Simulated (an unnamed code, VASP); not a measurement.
# ZnO in VASP and in the unnamed code

INCAR

```
SYSTEM = ZnO
ALGO = Normal
EDIFF = 1E-6
ENCUT = 1340
GGA = PE
GGA_COMPAT = .False.
ISIF = 2
ISMEAR = 0
LASPH = .True.
LCHARG = .True.
LELF = .True.
LREAL = .False.
LVHAR = .True.
LWAVE = .False.
NBANDS = 26
NELM = 120
PREC = Accurate
SIGMA = 0.01
```

The input KPOINTS:

```
k-points
0
Gamma
  12 12 4
  0 0 0
```

File POSCAR:

```
ZnO
1.0
    3.2275018932      0.0000000000      0.0000000000
   -1.6137459802      2.7950936591      0.0000000000
    0.0000000000      0.0000000000      5.1707712963
Zn O
2 2
Direct
    0.3333333333      0.6666666667      0.5000000000
    0.6666666667      0.3333333333      0.0000000000
    0.6666666667      0.3333333333      0.3790100000
    0.3333333333      0.6666666667      0.8790100000
```

Input for the unnamed code:

```yaml
crystal:
  lattice:
    - [3.2275018932446415, 0.0, 0.0]
    - [-1.6137459801803788, 2.7950936591314943, 0.0]
    - [0.0, 0.0, 5.170771296269843]
  atoms:
    - { symbol: Zn, position: [0.3333333333333333, 0.6666666666666666, 0.5] }
    - { symbol: Zn, position: [0.6666666666666666, 0.3333333333333333, 0.0] }
    - { symbol: O, position: [0.6666666666666666, 0.3333333333333333, 0.37901] }
    - { symbol: O, position: [0.3333333333333333, 0.6666666666666666, 0.87901] }
basis:
  ecutwfc: 500.0
kpoints:
  mp_grid:
    grid: [12, 12, 4]
hamiltonian:
  xc: pbe
  pseudopotentials:
    kind: paw
scf:
  occupations:
    method: fixed
output:
  stress: true
```

Alike in both runs: task single point; functional PBE; k mesh 12 × 12 × 4; no spin polarisation.

```csv
,VASP,unnamed code
version,VASP 6.6.1,unnamed code
potentials or method,"VASP PAW PBE potentials, release 64 (Zn, O_h), cutoff 1340 eV","plane waves, PAW"
occupations,"gaussian, width 0.01 eV",fixed
valence electrons in the cell,36,36
```

VASP gave:

```
pressure (GPa)                                                : 9.1
traceless stress, the component that is largest in VASP (GPa) : 1.25
```

Q: Which values does the unnamed code return?

A: Pressure (GPa): 8.1; traceless stress, the component that is largest in VASP (GPa): 1.20.

The unnamed code's warnings: structure snapped to symmetry.
